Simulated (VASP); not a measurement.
Input of a VASP 6.6.1 run:

The input INCAR:

```
SYSTEM = W3O
  ALGO = Normal
  EDIFF = 1E-7
  ENCUT = 520
  GGA = PE
  ISIF = 2
  ISMEAR = 0
  LASPH = .TRUE.
  LCHARG = .TRUE.
  LELF = .TRUE.
  LREAL = .FALSE.
  LVHAR = .TRUE.
  LWAVE = .FALSE.
  NBANDS = 58
  NELM = 60
  PREC = Accurate
  SIGMA = 0.15
```

The input KPOINTS:

```
k-points
0
G
  8 8 8
  0 0 0
```

The input POSCAR:

```
W3O
1.0
    4.8845028662      0.0915844287      0.0000000000
    0.0915844287      4.8845028662      0.0000000000
    0.0000000000      0.0000000000      4.8845028662
W O
6 2
Direct
    0.5000000000      0.7500000000      0.0000000000
    0.0000000000      0.5000000000      0.7500000000
    0.2500000000      0.0000000000      0.5000000000
    0.5000000000      0.2500000000      0.0000000000
    0.0000000000      0.5000000000      0.2500000000
    0.7500000000      0.0000000000      0.5000000000
    0.5000000000      0.5000000000      0.5000000000
    0.0000000000      0.0000000000      0.0000000000
```

Potentials or basis: VASP PAW PBE potentials, release 64 (W_sv, O).

Launch:

```bash
$ cat potpaw_PBE.64/W_sv/POTCAR potpaw_PBE.64/O/POTCAR > POTCAR
$ mpirun -np 1 vasp_std > vasp.out
```

Problem. Predict the band gap on the k mesh.

Solution. Zero (bands 48 and 49 overlap by 0.88 eV).

Problem. What does it give for the largest force?

Solution. 0.275 eV/Å.

Stress tensor (GPa, compression positive):
```
 1.00 -0.38  0.00
-0.38  1.00  0.00
 0.00  0.00  0.71
```

Caveat: the cell differs from its parent crystal (strain +0.0375 x Voigt [0, 0, 0, 0, 0, 1]); spin-orbit coupling is left out, which moves the levels of the heavy elements.

Run time: the PBE single point behind this (8 atoms in its input) took 11 min (wall time) on one MPI rank of Intel Xeon (Emerald Rapids). The host was shared, so the time is rough.
